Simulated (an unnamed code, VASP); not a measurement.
## One calculation of CuSn3, two programs

```
CELL_PARAMETERS angstrom
-2.28383 2.28383 4.96623
2.28383 -2.28383 4.96623
2.28383 2.28383 -4.96623
ATOMIC_POSITIONS crystal
Sn 0.50000 0.50000 0.00000
Sn 0.25000 0.75000 0.50000
Sn 0.75000 0.25000 0.50000
Cu 0.00000 0.00000 0.00000
```

Change from the starting cell: volume scaled by 1.06.

Alike in both runs: task single point; functional LDA; k mesh 8 × 8 × 8; occupations fermi-dirac, width 0.05 eV; no spin polarisation.

|  | VASP | unnamed code |
| --- | --- | --- |
| version | VASP 6.6.1 | unnamed code |
| potentials or method | VASP PAW LDA potentials, release 64 (Sn_d, Cu), cutoff 520 eV | all-electron LAPW, scalar-relativistic |

The unnamed code gave:

```
gap on the k mesh at the Fermi level (eV)                     : none
pressure (GPa)                                                : -7.7
traceless stress, the component that is largest in VASP (GPa) : -0.09
```

Problem. Which values does VASP return?

Solution. gap on the k mesh at the Fermi level (eV): none; pressure (GPa): -7.7; traceless stress, the component that is largest in VASP (GPa): -0.10.

LDA's correlation is that of Perdew and Zunger in VASP and of Perdew and Wang (1992) in the unnamed code. A gap of «none» marks a metal or a gap that the smearing closes. The unnamed code ran all-electron here, and VASP with PAW potentials.

Cost of the runs:

- unnamed code: 26 s of wall time on 2 threads of an Arm Neoverse V2, started by `dft run input.yaml --threads 2 --pin off --max-ram 8192MiB --backend cpu --events-out ev --progress --plain --runs-dir out`.

Each time is that of a single run on a host shared with other jobs, which can slow it. A run may also have computed things that aren't shown. The unnamed code was a development build.
